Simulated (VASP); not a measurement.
The system is KY3.

```
K Y
1.0
     6.98528    0.00000    0.00000
    -3.49264    6.04943    0.00000
     0.00000    0.00000    5.60676
K Y
2 6
Direct
  0.33333 0.66667 0.25000
  0.66667 0.33333 0.75000
  0.83300 0.66600 0.25000
  0.16700 0.83300 0.75000
  0.33400 0.16700 0.25000
  0.16700 0.33400 0.75000
  0.83300 0.16700 0.25000
  0.66600 0.83300 0.75000
```

```yaml
Program: VASP 6.6.1
Task: relaxation of cell and atoms
Functional: PBE
Potentials_or_basis: VASP PAW PBE potentials, release 64 (K_sv, Y_sv)
Cutoff: 600 eV
k_mesh: 3 × 3 × 4
Occupations: gaussian, width 0.1 eV
Spin: no spin polarisation
```

At the start: pressure 7.5 GPa; volume 29.62 Å³/atom.

Q: Where does the relaxation end?

A: Over 13 steps the energy falls by 180.0 meV/atom and the volume is 38.73 Å³/atom (+30.8 %); space group P6_3/mmc (No. 194, to 0.1 Å) before and after.

The path:
```
step  energy change (eV)  largest force (eV/Å)  pressure (GPa)  volume (Å³)
   1              0.0000                0.4655            7.49       236.92
   2             -1.1432                0.4363            0.36       287.64
   3             -1.1629                0.4421           -0.27       294.67
   4             -1.1631                0.4411           -0.16       293.44
   5             -1.2183                0.3736           -0.09       293.34
   6             -1.3286                0.1509            0.26       293.03
   7             -1.2326                0.4926            1.56       292.40
   8             -1.3495                0.0141            0.52       292.86
   9             -1.4001                0.0441            0.04       301.27
  10             -1.4220                0.0770           -0.39       310.21
  11             -1.4228                0.0838           -0.47       311.98
  12             -1.4385                0.0088            0.09       309.28
  13             -1.4396                0.0255           -0.02       309.82
```

Final structure:
```
K Y
1.0
     7.89139    0.00000    0.00000
    -3.94570    6.83415    0.00000
     0.00000    0.00000    5.74483
K Y
2 6
Direct
  0.33333 0.66667 0.25000
  0.66667 0.33333 0.75000
  0.85087 0.70174 0.25000
  0.14913 0.85087 0.75000
  0.29826 0.14913 0.25000
  0.14913 0.29826 0.75000
  0.85087 0.14913 0.25000
  0.70174 0.85087 0.75000
```

Caveat: the volume moved by over 15 % at a fixed basis, so the end points are rough.

Run time: the PBE cell relaxation behind this (8 atoms in its input) took 68 min on one MPI rank of Intel Xeon 6975P-C (Granite Rapids). The command was `mpirun -np 1 vasp_std > vasp.out`. The host was shared with other jobs, which can slow a run.
